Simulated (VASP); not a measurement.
# As in VASP: single point with PBE+D4

Aim: the single point of As with PBE+D4.

All numbers are computed with VASP 6.6.1; they aren't measurements. Logs are shortened: lines on timing, memory, paths and dates and some standing lists are left out, and cuts for length are marked.

## Step 1: The cell of the first run

The cell holds a sheet with vacuum, 2 atoms: a = 3.566 Å, b = 3.566 Å, c = 26.600 Å, α = 90.00°, β = 90.00°, γ = 120.00°.

## Step 2: Single point, PBE+D4

INCAR reads:

```
SYSTEM = As
ALGO = Normal
DIPOL = 0.5 0.5 0.289
EDIFF = 1E-6
ENCUT = 400
GGA = PE
GGA_COMPAT = .False.
IDIPOL = 3
ISIF = 2
ISMEAR = 0
IVDW = 13
LASPH = .True.
LCHARG = .False.
LDIPOL = .True.
LREAL = .False.
LWAVE = .False.
NBANDS = 12
NELM = 120
NELMDL = -8
PREC = Accurate
SIGMA = 0.03
```

KPOINTS reads:

```
k-points
0
Gamma
  12 12 1
  0 0 0
```

POSCAR reads:

```
As
1.0
    3.5655719369      0.0000000000      0.0000000000
   -1.7827859684      3.0878758764      0.0000000000
    0.0000000000      0.0000000000     26.6000000028
As
2
Direct
    0.3333333333      0.6666666667      0.2631778898
    0.6666666667      0.3333333333      0.3157694785
```

Potentials or basis: VASP PAW PBE potentials, release 64 (As).

Launch:

```
$ cat potpaw_PBE.64/As/POTCAR > POTCAR
$ mpirun -np 1 vasp_std > vasp.out
```

OUTCAR:

```text
SYSTEM = As
   EDIFF = 1E-6
   ENCUT = 400
   GGA = PE
   ISIF = 2
   ISMEAR = 0
   IVDW = 13
   LASPH = .True.
   LREAL = .False.
   NELM = 120
   NELMDL = -8
   PREC = Accurate

 ion  position               nearest neighbor table
   1  0.333  0.667  0.263-   2 2.49   2 2.49   2 2.49
   2  0.667  0.333  0.316-   1 2.49   1 2.49   1 2.49

  LATTYP: Found a hexagonal cell.
 ALAT       =     3.5655719369
 C/A-ratio  =     7.4602337223

  Lattice vectors:

 A1 = (   3.5655719369,   0.0000000000,   0.0000000000)
 A2 = (  -1.7827859684,   3.0878758764,   0.0000000000)
 A3 = (   0.0000000000,   0.0000000000,  26.6000000028)

Analysis of symmetry for initial positions (statically):
=====================================================================
 Subroutine PRICEL returns:
 Original cell was already a primitive cell.

 Routine SETGRP: Setting up the symmetry group for a
 hexagonal supercell.

 Subroutine GETGRP returns: Found 12 space group operations
 (whereof  6 operations were pure point group operations)
 out of a pool of 24 trial point group operations.

The static configuration has the point symmetry C_3v.
 The point group associated with its full space group is D_3d.

Analysis of symmetry for dynamics (positions and initial velocities):
=====================================================================
 Subroutine PRICEL returns:
 Original cell was already a primitive cell.

 Routine SETGRP: Setting up the symmetry group for a
 hexagonal supercell.

 Subroutine GETGRP returns: Found 12 space group operations
 (whereof  6 operations were pure point group operations)
 out of a pool of 24 trial point group operations.

The dynamic configuration has the point symmetry C_3v.
 The point group associated with its full space group is D_3d.

 Subroutine INISYM returns: Found 12 space group operations
 (whereof  6 operations are pure point group operations),
 and found     1 'primitive' translations

----------------------------------------------------------------------------------------

                                     Primitive cell

  volume of cell :     292.8672

  direct lattice vectors                    reciprocal lattice vectors
     3.565571937  0.000000000  0.000000000     0.280459914  0.161923607  0.000000000
    -1.782785968  3.087875876  0.000000000     0.000000000  0.323847214  0.000000000
     0.000000000  0.000000000 26.600000003     0.000000000  0.000000000  0.037593985

  length of vectors
     3.565571937  3.565571937 26.600000003     0.323847214  0.323847214  0.037593985

  position of ions in fractional coordinates (direct lattice)
     0.333333333  0.666666667  0.263177890
     0.666666667  0.333333333  0.315769479

  ion indices of the primitive-cell ions
   primitive index   ion index
                 1           1
                 2           2

----------------------------------------------------------------------------------------

 KPOINTS: k-points

Automatic generation of k-mesh.
 Grid dimensions read from file:
 generate k-points for:   12   12    1

 Generating k-lattice:

  Cartesian coordinates                     Fractional coordinates (reciprocal lattice)
     0.023371660  0.013493634  0.000000000     0.083333333  0.000000000  0.000000000
     0.000000000  0.026987268  0.000000000     0.000000000  0.083333333  0.000000000
     0.000000000  0.000000000  0.037593985     0.000000000  0.000000000  1.000000000

  Length of vectors
     0.026987268  0.026987268  0.037593985

  Shift w.r.t. Gamma in fractional coordinates (k-lattice)
     0.000000000  0.000000000  0.000000000

 Subroutine IBZKPT returns following result:
 ===========================================

 Found     19 irreducible k-points:

 Following reciprocal coordinates:
            Coordinates               Weight
  0.000000  0.000000  0.000000      1.000000
  0.083333  0.000000  0.000000      6.000000
  0.166667  0.000000  0.000000      6.000000
  0.250000 -0.000000  0.000000      6.000000
  0.333333  0.000000  0.000000      6.000000
  0.416667  0.000000  0.000000      6.000000
[... 11 lines left out ...]
  0.333333  0.250000  0.000000     12.000000
  0.333333  0.333333  0.000000      2.000000
   k-points           NKPTS =     19   k-points in BZ     NKDIM =     19   number of bands    NBANDS=     12
   number of dos      NEDOS =    301   number of ions     NIONS =      2
   total plane-waves  NPLWV = 103680
   dimension x,y,z NGX =    24 NGY =   24 NGZ =  180
   dimension x,y,z NGXF=    48 NGYF=   48 NGZF=  360
   ions per type =               2
   NGX,Y,Z   is equivalent  to a cutoff of  11.19, 11.19, 11.25 a.u.
   NGXF,Y,Z  is equivalent  to a cutoff of  22.38, 22.38, 22.50 a.u.
 SYSTEM =  As
   PREC   = accura    normal or accurate (medium, high low for compatibility)
   ISTART =      0    job   : 0-new  1-cont  2-samecut
   ICHARG =      2    charge: 1-file 2-atom 10-const
   ISPIN  =      1    spin polarized calculation?
   LNONCOLLINEAR =      F non collinear calculations
   LSORBIT =      F    spin-orbit coupling
   LASPH  =      T    aspherical Exc in radial PAW
   ENCUT  =  400.0 eV  29.40 Ry    5.42 a.u.   5.81  5.81 43.38*2*pi/ulx,y,z
   NELM   =    120;   NELMIN=  2; NELMDL= -8     # of ELM steps
   EDIFF  = 0.1E-05   stopping-criterion for ELM
   LREAL  =      F    real-space projection
   EDIFFG = 0.1E-04   stopping-criterion for IOM
   NSW    =      0    number of steps for IOM
   IBRION =     -1    ionic relax: 0-MD 1-quasi-New 2-CG
   NFREE  =      0    steps in history (QN), initial steepest desc. (CG)
   ISIF   =      2    stress and relaxation
   ISYM   =      2    0-nonsym 1-usesym 2-fastsym
   POTIM  = 0.5000    time-step for ionic-motion
   TEBEG  =    0.0;   TEEND  =   0.0 temperature during run
   PSTRESS=    0.0 pullay stress
   NELECT =      10.0000    total number of electrons
   NUPDOWN=      -1.0000    fix difference up-down
   EMIN   =  10.00;   EMAX   =-10.00  energy-range for DOS
   EFERMI =   0.00;   METHOD = LEGACY
   ISMEAR =     0;   SIGMA  =   0.03  broadening in eV -4-tet -1-fermi 0-gaus
   EFERMI_NEDOS =   21; number of points for ismear=-14 and -15
   IALGO  =     38    algorithm
   IMIX   =      4    mixing-type and parameters
     AMIX     =   0.40;   BMIX     =  1.00
     AMIX_MAG =   1.60;   BMIX_MAG =  1.00
  volume/ion in A,a.u.               =     146.43       988.18
  Fermi-wavevector in a.u.,A,eV,Ry     =   0.531110  1.003653  3.837904  0.282078
  Thomas-Fermi vector in A             =   1.553983
   LORBIT       =      0    0 simple, 1 ext, 2 COOP (PROOUT), +10 PAW based schemes
   GGA     = PE    functional components
   LHFCALC =     F    Hartree Fock is set to
   AEXX    =    0.0000 exact exchange contribution
   IVDW    =    13    specifies the selected vdW correction
   LEPSILON=     F    determine dielectric tensor
   LRPA    =     F    only Hartree local field effects (RPA)
 non-spin polarized calculation
 Gauss-broadening in eV      SIGMA  =   0.03
  energy-cutoff  :      400.00
  volume of cell :      292.87
 maximum number of plane-waves:      5360
 NGX is ok and might be reduce to    24

 dipolmoment           0.000000      0.000000     -0.000005 electrons x Angstroem

 number of electron      10.0000000 magnetization

 dipolmoment           0.000000      0.000000      0.000000 electrons x Angstroem

 Free energy of the ion-electron system (eV)
  ---------------------------------------------------
  ext. energy  EPLUGINS =         0.00000000
  ---------------------------------------------------
  free energy    TOTEN  =        -9.32667753 eV

  energy without entropy =       -9.32667753  energy(sigma->0) =       -9.32667753

 E-fermi :  -3.6459     XC(G=0):  -1.9882

 val. band max:       -3.8253426868   @ k =   0.0000   0.0000   0.0000
 cond. band min:      -2.2893419701   @ k =   0.3333   0.0000   0.0000
 fundamental gap:      1.5360007167
 Fermi energy:        -3.6459445646

 k-point     1 :       0.0000    0.0000    0.0000
  band No.  band energies     occupation
      1     -17.5439      2.00000
      2     -11.1310      2.00000
      3      -4.5466      2.00000
      4      -3.8253      2.00000
      5      -3.8253      2.00000
      6      -1.7754      0.00000
      7      -0.3065      0.00000
      8      -0.3065      0.00000
      9       0.9177      0.00000
     10       1.1758      0.00000
     11       1.6066      0.00000
     12       1.9090      0.00000

 k-point     2 :       0.0833    0.0000    0.0000
  band No.  band energies     occupation
      1     -17.4488      2.00000
      2     -11.1108      2.00000
      3      -4.7458      2.00000
      4      -4.4971      2.00000
      5      -4.0416      2.00000
      6      -1.1762      0.00000
      7      -0.4045      0.00000
      8      -0.0885      0.00000
      9       1.0599      0.00000
     10       1.2888      0.00000
     11       1.7161      0.00000
     12       2.0222      0.00000

 k-point     3 :       0.1667    0.0000    0.0000
  band No.  band energies     occupation
      1     -17.1663      2.00000
      2     -11.0980      2.00000
      3      -6.1244      2.00000
      4      -4.5186      2.00000
      5      -4.3853      2.00000
      6      -1.5754      0.00000
      7       0.3066      0.00000
      8       0.3329      0.00000
      9       1.4081      0.00000
     10       1.6434      0.00000
     11       2.0417      0.00000
     12       2.3498      0.00000

 k-point     4 :       0.2500   -0.0000    0.0000
  band No.  band energies     occupation
      1     -16.7063      2.00000
      2     -11.2598      2.00000
      3      -7.1883      2.00000
      4      -5.0208      2.00000
      5      -4.3649      2.00000
      6      -2.1501      0.00000
      7       0.4895      0.00000
      8       0.6267      0.00000
      9       1.7560      0.00000
     10       2.1726      0.00000
     11       2.5791      0.00000
     12       2.8578      0.00000

 k-point     5 :       0.3333    0.0000    0.0000
  band No.  band energies     occupation
      1     -16.0950      2.00000
      2     -11.8022      2.00000
      3      -7.6244      2.00000
      4      -5.4274      2.00000
      5      -4.6856      2.00000
      6      -2.2893      0.00000
      7      -0.0413      0.00000
      8       0.7147      0.00000
      9       2.4392      0.00000
     10       2.6464      0.00000
     11       3.2530      0.00000
     12       3.6042      0.00000
[... 153 lines left out ...]
      1     -14.7299      2.00000
      2     -13.1766      2.00000
      3      -7.7349      2.00000
      4      -6.4116      2.00000
      5      -5.5214      2.00000
      6      -1.2710      0.00000
      7      -0.1675      0.00000
      8       0.2904      0.00000
      9       2.9008      0.00000
     10       4.8329      0.00000
     11       4.9508      0.00000
     12       5.1811      0.00000

 k-point    17 :       0.2500    0.2500    0.0000
  band No.  band energies     occupation
      1     -15.1853      2.00000
      2     -12.6024      2.00000
      3      -7.7077      2.00000
      4      -6.9180      2.00000
      5      -4.9849      2.00000
      6      -1.3068      0.00000
      7      -0.4077      0.00000
      8       1.1062      0.00000
      9       3.6461      0.00000
     10       3.6557      0.00000
     11       4.2708      0.00000
     12       4.5720      0.00000

 k-point    18 :       0.3333    0.2500    0.0000
  band No.  band energies     occupation
      1     -14.5255      2.00000
      2     -13.2683      2.00000
      3      -8.1305      2.00000
      4      -6.4212      2.00000
      5      -5.4881      2.00000
      6      -1.7070      0.00000
      7       0.2030      0.00000
      8       0.8404      0.00000
      9       3.9103      0.00000
     10       4.4884      0.00000
     11       4.7085      0.00000
     12       5.2497      0.00000

 k-point    19 :       0.3333    0.3333    0.0000
  band No.  band energies     occupation
      1     -13.8788      2.00000
      2     -13.8788      2.00000
      3      -8.3721      2.00000
      4      -5.9331      2.00000
      5      -5.9331      2.00000
      6      -1.9637      0.00000
      7       0.7017      0.00000
      8       0.7017      0.00000
      9       4.2006      0.00000
     10       5.1542      0.00000
     11       5.1542      0.00000
     12       5.9274      0.00000

------------------------ aborting loop because EDIFF is reached ----------------------------------------

 vacuum level on the upper side and lower side of the slab       (xc-potential included)        -0.008        -0.008

  DFT-D4 for vdW energy calculation

  Edisp (eV):   -0.49514

  FORCE on cell =-STRESS in cart. coord.  units (eV):
  Direction    XX          YY          ZZ          XY          YZ          ZX
  --------------------------------------------------------------------------------------
  -------------------------------------------------------------------------------------
  Total       0.07385     0.07385     0.11634     0.00000     0.00000    -0.00000
  in kB       0.40400     0.40400     0.63645     0.00000     0.00000    -0.00000
  external pressure =        0.48 kB  Pullay stress =        0.00 kB

 VOLUME and BASIS-vectors are now :
 -----------------------------------------------------------------------------
  energy-cutoff  :      400.00
  volume of cell :      292.87
      direct lattice vectors                 reciprocal lattice vectors
     3.565571937  0.000000000  0.000000000     0.280459914  0.161923607  0.000000000
    -1.782785968  3.087875876  0.000000000     0.000000000  0.323847214  0.000000000
     0.000000000  0.000000000 26.600000003     0.000000000  0.000000000  0.037593985

 POSITION                                       TOTAL-FORCE (eV/Angst)
 -----------------------------------------------------------------------------------
     -0.00000      2.05858      7.00053        -0.000000      0.000000     -0.081067
      1.78279      1.02929      8.39947         0.000000     -0.000000      0.081067
 -----------------------------------------------------------------------------------
    total drift:                                0.000000     -0.000000      0.000003

  FREE ENERGIE OF THE ION-ELECTRON SYSTEM (eV)
  ---------------------------------------------------
  free  energy   TOTEN  =        -9.8218217870 eV

  energy  without entropy=       -9.8218217870  energy(sigma->0) =       -9.82182179

 vacuum level on the upper side and lower side of the slab         1.433         1.433
```

Wall time 65 s (1 thread of Intel Xeon (Emerald Rapids), shared host); peak memory 0.3 GiB.

What came out:

| Property | Result |
| --- | --- |
| Free energy | -9.8218 eV |
| Largest force | 0.081 eV/Å |
| Band gap on the k mesh | 1.54 eV (least direct gap 2.05 eV) |
| Dispersion energy per atom | -0.248 eV |

Forces on the atoms (eV/Å):
```
As   0.000  0.000 -0.081
As   0.000  0.000  0.081
```
